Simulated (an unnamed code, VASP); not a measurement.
# LiV in VASP and in the unnamed code

```
Li V
1.0
     0.00000    2.40912    2.40912
     2.40912    0.00000    2.40912
     2.40912    2.40912    0.00000
Li V
1 1
Cartesian
  2.4091 2.4091 2.4091
  0.0000 0.0000 0.0000
```

Alike in both runs: functional PBE; k mesh 6 × 6 × 6; occupations fermi-dirac, width 0.0145 eV; no spin polarisation.

The unnamed code relaxed the structure, and its values are those at the end. VASP's run is a single point on that final structure, the one shown.

|  | VASP | unnamed code |
| --- | --- | --- |
| version | VASP 6.6.1 | unnamed code |
| potentials or method | VASP PAW PBE potentials, release 64 (Li_sv, V_sv), cutoff 750 eV | PAW plane waves |
| valence electrons in the cell | 16 | 16 |

The unnamed code gave:

- gap on the k mesh at the Fermi level (eV): none
- pressure (GPa): 0.0

Q: What did VASP give for the same quantities?

A: gap on the k mesh at the Fermi level (eV): none; pressure (GPa): -0.1.

A gap of «none» marks a metal or a gap that the smearing closes. The unnamed code's warnings: stress scf threshold loose.

The k mesh is coarse, so the values compare programs but aren't converged.

How long it took:

- unnamed code: 2.4 s of wall time on 1 thread of an Intel Xeon Platinum 8488C (Sapphire Rapids), started by `dft run input.yaml --threads 1 --pin off --max-ram 2560MiB --backend cpu --events-out ev --progress --plain --runs-dir out`.

Each run was timed once on a host shared with other jobs, which can slow it. The unnamed code's time covers its whole relaxation, of 4 steps. The unnamed code was a development build.
